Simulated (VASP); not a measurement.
# Hf: relaxation of cell and atoms with PBE

Hf:

```
Hf
1.0
    -1.77364    1.77364    1.77364
     1.77364   -1.77364    1.77364
     1.77364    1.77364   -1.77364
Hf
1
Direct
  0.00000 0.00000 0.00000
```

This isn't the form of Hf at room conditions, which is hcp.

```json
{
 "Program": "VASP 6.6.1",
 "Task": "relaxation of cell and atoms",
 "Functional": "PBE",
 "Potentials or basis": "VASP PAW PBE potentials, release 64 (Hf_pv)",
 "Cutoff": "600 eV",
 "k mesh": "22 × 22 × 22",
 "Occupations": "gaussian, width 0.1 eV",
 "Spin": "no spin polarisation",
 "Dipole correction": "no",
 "Further INCAR settings": "ALGO = Normal; EDIFF = 1e-06; IBRION = 2; EDIFFG = -0.01; NSW = 100; ISIF = 3"
}
```

```json
{
  "Relaxed volume": "22.20 Å³/atom",
  "Relaxed cell": "a = 3.066 Å, b = 3.066 Å, c = 3.066 Å, α = 109.47°, β = 109.47°, γ = 109.47°",
  "Space group after relaxing (to 0.1 Å)": "Im-3m (No. 229)",
  "Energy gained by relaxing": "0.2 meV/atom",
  "Ionic steps": "3",
  "Pressure after relaxing": "0.0 GPa",
  "Band gap on the k mesh": "zero (bands 5 and 6 overlap by 2.38 eV)"
}
```

The path:
```csv
step,energy change (eV),largest force (eV/Å),pressure (GPa),volume (Å³)
1,0.0000,0.0000,-0.53,22.32
2,0.0000,0.0000,0.55,22.08
3,-0.0002,0.0000,0.01,22.20
```

Final structure:
```yaml
crystal:
  lattice:
    - [-1.77043, 1.77043, 1.77043]
    - [1.77043, -1.77043, 1.77043]
    - [1.77043, 1.77043, -1.77043]
  atoms:
    - { symbol: Hf, position: [0.00000, 0.00000, 0.00000] }
```

Levels at points of the mesh, in eV from the Fermi level:
| k point | band 1 | band 2 | band 3 | band 4 | band 5 | band 6 | band 7 | band 8 | band 9 |
| --- | --- | --- | --- | --- | --- | --- | --- | --- | --- |
| (0.00, 0.00, 0.00) | -29.79 | -29.79 | -29.79 | -7.06 | 1.54 | 1.54 | 1.54 | 4.35 | 4.35 |
| (0.50, 0.00, 0.00) | -30.63 | -30.07 | -29.80 | -3.39 | -0.50 | 1.10 | 4.18 | 5.19 | 7.69 |
| (0.50, 0.50, 0.50) | -30.38 | -30.38 | -30.38 | -2.60 | -2.60 | 6.85 | 6.85 | 6.85 | 7.30 |

Run time: 2.4 min on 1 thread of Intel(R) Xeon(R) Platinum 8259CL CPU @ 2.50GHz (Skylake/Cascade Lake), with other jobs on the host, peak memory 0.24 GiB.

Caveat: spin-orbit coupling is left out, which moves the levels of the heavy elements.
